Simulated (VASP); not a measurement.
Input of a VASP 6.6.1 run:

INCAR

```
SYSTEM = CdTe
PREC = Accurate ; ENCUT = 400
EDIFF = 1E-6 ; ISMEAR = 0
SIGMA = 0.05 ; LREAL = .False.
LASPH = .True. ; NELM = 120
ALGO = Normal ; ISIF = 2
LWAVE = .False. ; LCHARG = .False.
LDIPOL = .True. ; IDIPOL = 3
DIPOL = 0.5 0.5 0.390 ; GGA = PE
IVDW = 12 ; NBANDS = 26
GGA_COMPAT = .False. ; NELMDL = -8
```

Contents of KPOINTS:

```
Automatic mesh
0
Gamma
  6 6 1
  0 0 0
```

The input POSCAR:

```
CdTe
1.0
    4.6795476115      0.0000000000      0.0000000000
   -2.3397738057      4.0526071098      0.0000000000
    0.0000000000      0.0000000000     18.5598975116
Cd Te
2 2
Direct
    0.3333333333      0.6666666667      0.2710116666
    0.0000000000      1.8888888889      0.5366353723
    0.6666666667      0.3333333333      0.2424582354
    0.3333333333      1.5555555556      0.5080819412
```

Potentials or basis: VASP PAW PBE potentials, release 64 (Cd, Te).

Launch:

```bash
$ cat potpaw_PBE.64/Cd/POTCAR potpaw_PBE.64/Te/POTCAR > POTCAR
$ mpirun -np 1 vasp_std > vasp.out
```

**Question.** Estimate the band gap on the k mesh.

**Answer.** 0.41 eV.

**Question.** Estimate the largest force.

**Answer.** 0.130 eV/Å.

**Question.** Estimate the dispersion energy per atom.

**Answer.** -0.189 eV.

Forces on the atoms (eV/Å):
```
Cd   0.003 -0.006  0.130
Cd   0.003 -0.006 -0.038
Te   0.005 -0.004  0.025
Te  -0.011  0.016 -0.117
```

Caveat: the cell differs from its parent crystal (layers slid over each other); semilocal functionals underestimate gaps, and a narrow one can read as zero; spin-orbit coupling is left out, which moves the levels of the heavy elements.

Run time: the PBE+D3(BJ) single point behind this (4 atoms in its input) took 8.7 min of wall time on one MPI rank of AMD EPYC 7R13. The host was shared with other jobs.
